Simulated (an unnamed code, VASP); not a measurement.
## One calculation of WC, two programs

```
W C
1.0
     2.99630    0.01134    0.00107
    -1.48833    2.56027   -0.02136
     0.00105   -0.02345    2.87016
W C
1 1
Cartesian
  0.0982 -0.0120 -0.0287
  1.4038 0.8613 1.4573
```

Change from the starting cell: all atoms moved at random, cell strained at random.

Alike in both runs: task single point; functional PBE; k mesh 14 × 14 × 12; occupations gaussian, width 0.1 eV; no spin polarisation.

|  | VASP | unnamed code |
| --- | --- | --- |
| version | VASP 6.6.1 | unnamed code |
| potentials or method | VASP PAW PBE potentials, release 64 (W_sv, C) | scalar-relativistic, plane waves, PAW |
| plane-wave cutoff (eV) | 520 | 420 |
| valence electrons in the cell | 18 | 18 |

```csv
,VASP,unnamed code,unnamed code less VASP
gap on the k mesh at the Fermi level (eV),none,none,-
pressure (GPa),-9.8,-10.7,-0.88
"traceless stress, the component that is largest in VASP (GPa)",-6.09,-5.96,+0.125
rms of the force components (eV/Å),1.420,1.414,-0.0062
```

Atom by atom the forces differ by 0.006 eV/Å (rms over components). A gap of «none» marks a metal or a gap that the smearing closes. The functional is the same, so the differences come from potentials, cutoffs and numerics.

Spin-orbit coupling is off throughout.
